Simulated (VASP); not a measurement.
# Nb2PtSe5 (P3m1) in VASP: single point with PBE

Aim: the single point of Nb2PtSe5 with PBE.

All numbers are computed with VASP 6.6.1; they aren't measurements. Logs are shortened: lines on timing, memory, paths and dates and some standing lists are left out, and cuts for length are marked.

## (1) The cell of the first run

The structure is trigonal, space group P3m1 (No. 156). The conventional cell has a = 3.521 Å, b = 3.521 Å, c = 16.803 Å, α = 90.00°, β = 90.00°, γ = 120.00°. Within 3.6 Å of Nb (site symmetry 3m) lie 6 Se at 2.63 Å and 6 Nb at 3.52 Å. Within 3.6 Å of Nb (site symmetry 3m) lie 6 Se at 2.61 to 2.65 Å and 6 Nb at 3.52 Å. Within 3.2 Å of Pt (site symmetry 3m) lie 6 Se at 2.39 to 3.17 Å. Se (site symmetry 3m) has 3 Nb at 2.63 Å and 10 Se at 3.33 to 3.72 Å within 3.8 Å. Within 3.6 Å of Se (site symmetry 3m) lie 3 Nb at 2.63 Å and 7 Se at 3.33 to 3.52 Å. Within 3.2 Å of Se (site symmetry 3m) lie 3 Pt at 2.39 Å. Within 3.6 Å of Se (site symmetry 3m) lie 3 Nb at 2.65 Å and 3 Pt at 3.17 Å and 7 Se at 3.34 to 3.52 Å. Se (site symmetry 3m) has 3 Nb at 2.61 Å and 7 Se at 3.34 to 3.52 Å within 3.6 Å.

## (2) Single point, PBE

INCAR reads:

```
PREC = Accurate
ENCUT = 500
EDIFF = 1E-6
ISMEAR = 0
SIGMA = 0.1
LREAL = F
LASPH = T
NELM = 120
ALGO = Normal
ISIF = 2
LWAVE = F
LCHARG = T
GGA = PE
LELF = T
LVHAR = T
NBANDS = 43
GGA_COMPAT = F
```

KPOINTS reads:

```
regular mesh
0
Gamma
  6 6 1
```

POSCAR reads:

```
Nb2PtSe5
1.0
    3.5208047530      0.0000000000      0.0000000000
   -1.7604023765      3.0491063579      0.0000000000
    0.0000000000      0.0000000000     16.8033675368
Nb Pt Se
2 1 5
Direct
    0.3333333333      0.6666666667      0.0983277937
    0.3333333333      0.6666666667      0.4925584957
    0.0000000000      0.0000000000      0.7389505782
    0.0000000000      0.0000000000      0.9991063206
    0.0000000000      0.0000000000      0.1972094992
    0.3333333333      0.6666666667      0.8135415307
    0.6666666667      0.3333333333      0.5939295173
    0.6666666667      0.3333333333      0.3953762647
```

Potentials or basis: VASP PAW PBE potentials, release 64 (Nb_sv, Pt, Se).

Run with:

```
cat potpaw_PBE.64/Nb_sv/POTCAR potpaw_PBE.64/Pt/POTCAR potpaw_PBE.64/Se/POTCAR > POTCAR
mpirun -np 1 vasp_std > vasp.out
```

OUTCAR:

```text
PREC = Accurate
   ENCUT = 500
   EDIFF = 1E-6
   ISMEAR = 0
   LREAL = F
   LASPH = T
   NELM = 120
   ISIF = 2
   GGA = PE

 ion  position               nearest neighbor table
   1  0.333  0.667  0.098-   5 2.63   5 2.63   5 2.63   4 2.63   4 2.63   4 2.63
   2  0.333  0.667  0.493-   8 2.61   8 2.61   8 2.61   7 2.65   7 2.65   7 2.65
   3  0.000  0.000  0.739-   6 2.39   6 2.39   6 2.39
   4  0.000  0.000  0.999-   1 2.63   1 2.63   1 2.63
   5  0.000  0.000  0.197-   1 2.63   1 2.63   1 2.63
   6  0.333  0.667  0.814-   3 2.39   3 2.39   3 2.39
   7  0.667  0.333  0.594-   2 2.65   2 2.65   2 2.65
   8  0.667  0.333  0.395-   2 2.61   2 2.61   2 2.61

  LATTYP: Found a hexagonal cell.
 ALAT       =     3.5208047530
 C/A-ratio  =     4.7725928348

  Lattice vectors:

 A1 = (   3.5208047530,   0.0000000000,   0.0000000000)
 A2 = (  -1.7604023765,   3.0491063579,   0.0000000000)
 A3 = (   0.0000000000,   0.0000000000,  16.8033675368)

Analysis of symmetry for initial positions (statically):
=====================================================================
 Subroutine PRICEL returns:
 Original cell was already a primitive cell.

 Routine SETGRP: Setting up the symmetry group for a
 hexagonal supercell.

 Subroutine GETGRP returns: Found  6 space group operations
 (whereof  6 operations were pure point group operations)
 out of a pool of 24 trial point group operations.

The static configuration has the point symmetry C_3v.

Analysis of symmetry for dynamics (positions and initial velocities):
=====================================================================
 Subroutine PRICEL returns:
 Original cell was already a primitive cell.

 Routine SETGRP: Setting up the symmetry group for a
 hexagonal supercell.

 Subroutine GETGRP returns: Found  6 space group operations
 (whereof  6 operations were pure point group operations)
 out of a pool of 24 trial point group operations.

The dynamic configuration has the point symmetry C_3v.

 Subroutine INISYM returns: Found  6 space group operations
 (whereof  6 operations are pure point group operations),
 and found     1 'primitive' translations

----------------------------------------------------------------------------------------

                                     Primitive cell

  volume of cell :     180.3893

  direct lattice vectors                    reciprocal lattice vectors
     3.520804753  0.000000000  0.000000000     0.284025974  0.163982473  0.000000000
    -1.760402377  3.049106358  0.000000000     0.000000000  0.327964945  0.000000000
     0.000000000  0.000000000 16.803367537     0.000000000  0.000000000  0.059511880

  length of vectors
     3.520804753  3.520804753 16.803367537     0.327964945  0.327964945  0.059511880

  position of ions in fractional coordinates (direct lattice)
     0.333333333  0.666666667  0.098327794
     0.333333333  0.666666667  0.492558496
     0.000000000  0.000000000  0.738950578
     0.000000000  0.000000000  0.999106321
     0.000000000  0.000000000  0.197209499
     0.333333333  0.666666667  0.813541531
     0.666666667  0.333333333  0.593929517
     0.666666667  0.333333333  0.395376265

  ion indices of the primitive-cell ions
   primitive index   ion index
                 1           1
                 2           2
                 3           3
                 4           4
                 5           5
                 6           6
                 7           7
                 8           8

----------------------------------------------------------------------------------------

 KPOINTS: regular mesh

Automatic generation of k-mesh.
 Grid dimensions read from file:
 generate k-points for:    6    6    1

 Generating k-lattice:

  Cartesian coordinates                     Fractional coordinates (reciprocal lattice)
     0.047337662  0.027330412  0.000000000     0.166666667  0.000000000  0.000000000
     0.000000000  0.054660824  0.000000000     0.000000000  0.166666667  0.000000000
     0.000000000  0.000000000  0.059511880     0.000000000  0.000000000  1.000000000

  Length of vectors
     0.054660824  0.054660824  0.059511880

  Shift w.r.t. Gamma in fractional coordinates (k-lattice)
     0.000000000  0.000000000  0.000000000

 Subroutine IBZKPT returns following result:
 ===========================================

 Found      7 irreducible k-points:

 Following reciprocal coordinates:
            Coordinates               Weight
  0.000000  0.000000  0.000000      1.000000
  0.166667  0.000000  0.000000      6.000000
  0.333333  0.000000  0.000000      6.000000
  0.500000 -0.000000  0.000000      3.000000
  0.166667  0.166667  0.000000      6.000000
  0.333333  0.166667  0.000000     12.000000
  0.333333  0.333333  0.000000      2.000000
   k-points           NKPTS =      7   k-points in BZ     NKDIM =      7   number of bands    NBANDS=     43
   number of dos      NEDOS =    301   number of ions     NIONS =      8
   total plane-waves  NPLWV =  98784
   dimension x,y,z NGX =    28 NGY =   28 NGZ =  126
   dimension x,y,z NGXF=    56 NGYF=   56 NGZF=  252
   ions per type =               2   1   5
   NGX,Y,Z   is equivalent  to a cutoff of  13.22, 13.22, 12.47 a.u.
   NGXF,Y,Z  is equivalent  to a cutoff of  26.44, 26.44, 24.93 a.u.
 SYSTEM =  unknown system
   PREC   = accura    normal or accurate (medium, high low for compatibility)
   ISTART =      0    job   : 0-new  1-cont  2-samecut
   ICHARG =      2    charge: 1-file 2-atom 10-const
   ISPIN  =      1    spin polarized calculation?
   LNONCOLLINEAR =      F non collinear calculations
   LSORBIT =      F    spin-orbit coupling
   LASPH  =      T    aspherical Exc in radial PAW
   ENCUT  =  500.0 eV  36.75 Ry    6.06 a.u.   6.42  6.42 30.64*2*pi/ulx,y,z
   NELM   =    120;   NELMIN=  2; NELMDL= -5     # of ELM steps
   EDIFF  = 0.1E-05   stopping-criterion for ELM
   LREAL  =      F    real-space projection
   EDIFFG = 0.1E-04   stopping-criterion for IOM
   NSW    =      0    number of steps for IOM
   IBRION =     -1    ionic relax: 0-MD 1-quasi-New 2-CG
   NFREE  =      0    steps in history (QN), initial steepest desc. (CG)
   ISIF   =      2    stress and relaxation
   ISYM   =      2    0-nonsym 1-usesym 2-fastsym
   POTIM  = 0.5000    time-step for ionic-motion
   TEBEG  =    0.0;   TEEND  =   0.0 temperature during run
   PSTRESS=    0.0 pullay stress
   NELECT =      66.0000    total number of electrons
   NUPDOWN=      -1.0000    fix difference up-down
   EMIN   =  10.00;   EMAX   =-10.00  energy-range for DOS
   EFERMI =   0.00;   METHOD = LEGACY
   ISMEAR =     0;   SIGMA  =   0.10  broadening in eV -4-tet -1-fermi 0-gaus
   EFERMI_NEDOS =   21; number of points for ismear=-14 and -15
   IALGO  =     38    algorithm
   IMIX   =      4    mixing-type and parameters
     AMIX     =   0.40;   BMIX     =  1.00
     AMIX_MAG =   1.60;   BMIX_MAG =  1.00
  volume/ion in A,a.u.               =      22.55       152.17
  Fermi-wavevector in a.u.,A,eV,Ry     =   1.170898  2.212677 18.653628  1.371003
  Thomas-Fermi vector in A             =   2.307350
   LORBIT       =      0    0 simple, 1 ext, 2 COOP (PROOUT), +10 PAW based schemes
   GGA     = PE    functional components
   LHFCALC =     F    Hartree Fock is set to
   AEXX    =    0.0000 exact exchange contribution
   IVDW    =     0    specifies the selected vdW correction
   LEPSILON=     F    determine dielectric tensor
   LRPA    =     F    only Hartree local field effects (RPA)
 non-spin polarized calculation
 Gauss-broadening in eV      SIGMA  =   0.10
  energy-cutoff  :      500.00
  volume of cell :      180.39
 maximum number of plane-waves:      4619
 NGX is ok and might be reduce to    28
   NGX = 13   NGY = 13   NGZ = 61

 number of electron      66.0000003 magnetization

 Free energy of the ion-electron system (eV)
  ---------------------------------------------------
  ext. energy  EPLUGINS =         0.00000000
  ---------------------------------------------------
  free energy    TOTEN  =       -48.71013457 eV

  energy without entropy =      -48.67889955  energy(sigma->0) =      -48.69451706

 E-fermi :   5.4505     XC(G=0): -10.1779

 val. band max:        5.4458850279   @ k =   0.3333   0.3333   0.0000
 cond. band min:       5.5959338151   @ k =   0.1667   0.0000   0.0000
 fundamental gap:      0.1500487871
 Fermi energy:         5.4504903268

 k-point     1 :       0.0000    0.0000    0.0000
  band No.  band energies     occupation
      1     -49.6436      2.00000
      2     -49.6124      2.00000
      3     -25.7127      2.00000
      4     -25.7114      2.00000
      5     -25.6107      2.00000
      6     -25.6107      2.00000
[... 35 lines left out ...]
     42       8.4185      0.00000
     43       8.4648      0.00000

 k-point     2 :       0.1667    0.0000    0.0000
  band No.  band energies     occupation
      1     -49.6394      2.00000
      2     -49.6081      2.00000
      3     -25.7009      2.00000
      4     -25.6997      2.00000
      5     -25.6646      2.00000
      6     -25.6296      2.00000
[... 35 lines left out ...]
     42       8.6596      0.00000
     43       8.7735      0.00000

 k-point     3 :       0.3333    0.0000    0.0000
  band No.  band energies     occupation
      1     -49.6309      2.00000
      2     -49.5996      2.00000
      3     -25.7706      2.00000
      4     -25.7364      2.00000
      5     -25.6770      2.00000
      6     -25.6761      2.00000
[... 35 lines left out ...]
     42       9.2442      0.00000
     43       9.3085      0.00000

 k-point     4 :       0.5000   -0.0000    0.0000
  band No.  band energies     occupation
      1     -49.6266      2.00000
      2     -49.5953      2.00000
      3     -25.8227      2.00000
      4     -25.7889      2.00000
      5     -25.6651      2.00000
      6     -25.6643      2.00000
[... 35 lines left out ...]
     42       9.2993      0.00000
     43       9.5262      0.00000

 k-point     5 :       0.1667    0.1667    0.0000
  band No.  band energies     occupation
      1     -49.6330      2.00000
      2     -49.6017      2.00000
      3     -25.7344      2.00000
      4     -25.7001      2.00000
      5     -25.6829      2.00000
      6     -25.6820      2.00000
[... 35 lines left out ...]
     42       9.3267      0.00000
     43       9.5022      0.00000

 k-point     6 :       0.3333    0.1667    0.0000
  band No.  band energies     occupation
      1     -49.6266      2.00000
      2     -49.5953      2.00000
      3     -25.7965      2.00000
      4     -25.7624      2.00000
      5     -25.6861      2.00000
      6     -25.6651      2.00000
[... 35 lines left out ...]
     42       9.3544      0.00000
     43       9.5244      0.00000

 k-point     7 :       0.3333    0.3333    0.0000
  band No.  band energies     occupation
      1     -49.6245      2.00000
      2     -49.5932      2.00000
      3     -25.7738      2.00000
      4     -25.7416      2.00000
      5     -25.7398      2.00000
      6     -25.7068      2.00000
[... 35 lines left out ...]
     42       9.4400      0.00000
     43       9.5934      0.00000

------------------------ aborting loop because EDIFF is reached ----------------------------------------

  FORCE on cell =-STRESS in cart. coord.  units (eV):
  Direction    XX          YY          ZZ          XY          YZ          ZX
  --------------------------------------------------------------------------------------
  -------------------------------------------------------------------------------------
  Total        0.1840165      0.1840165     -0.4820276      0.0000000     -0.0000000     -0.0000000
  in kB        1.6343928      1.6343928     -4.2812601      0.0000000     -0.0000000     -0.0000000
  external PRESSURE =      -0.3374915 kB  Pullay stress =       0.0000000 kB

 VOLUME and BASIS-vectors are now :
 -----------------------------------------------------------------------------
  energy-cutoff  :      500.00
  volume of cell :      180.39
      direct lattice vectors                 reciprocal lattice vectors
     3.520804753  0.000000000  0.000000000     0.284025974  0.163982473  0.000000000
    -1.760402377  3.049106358  0.000000000     0.000000000  0.327964945  0.000000000
     0.000000000  0.000000000 16.803367537     0.000000000  0.000000000  0.059511880

 POSITION                                       TOTAL-FORCE (eV/Angst)
 -----------------------------------------------------------------------------------
     -0.00000      2.03274      1.65224         0.000000     -0.000000      0.057530
     -0.00000      2.03274      8.27664         0.000000      0.000000     -0.157580
      0.00000      0.00000     12.41686        -0.000000      0.000000     -0.059696
      0.00000      0.00000     16.78835        -0.000000      0.000000      0.102544
      0.00000      0.00000      3.31378        -0.000000     -0.000000     -0.133712
     -0.00000      2.03274     13.67024        -0.000000      0.000000      0.034774
      1.76040      1.01637      9.98002        -0.000000      0.000000     -0.049266
      1.76040      1.01637      6.64365        -0.000000      0.000000      0.205406
 -----------------------------------------------------------------------------------
    total drift:                                0.000001     -0.000000      0.000221

  FREE ENERGIE OF THE ION-ELECTRON SYSTEM (eV)
  ---------------------------------------------------
  free  energy   TOTEN  =       -48.7101345726 eV

  energy  without entropy=      -48.6788995484  energy(sigma->0) =      -48.69451706
```

Wall time 2.9 min (1 thread of Intel Xeon 8481C, shared host); peak memory 0.32 GiB.

Results:

| Quantity | Value |
| --- | --- |
| Free energy | -48.7101 eV |
| Pressure | 0.0 GPa |
| Largest force | 0.205 eV/Å |
| Band gap on the k mesh | zero (bands 33 and 34 overlap by 1.16 eV) |

Forces on the atoms (eV/Å):
```
Nb   0.000  0.000  0.058
Nb   0.000  0.000 -0.158
Pt   0.000  0.000 -0.060
Se   0.000  0.000  0.103
Se   0.000  0.000 -0.134
Se   0.000  0.000  0.035
Se   0.000  0.000 -0.049
Se   0.000  0.000  0.205
```

Caveat: the k points lie up to 0.37 Å⁻¹ apart, too coarse for converged energies and pressures of a metal; spin-orbit coupling is left out, which moves the levels of the heavy elements; this functional lacks dispersion, which binds layers or chains, so the pressure and a relaxed spacing across them are unreliable.

The gap in the log of VASP goes by the Fermi energy; the results here count the filled bands.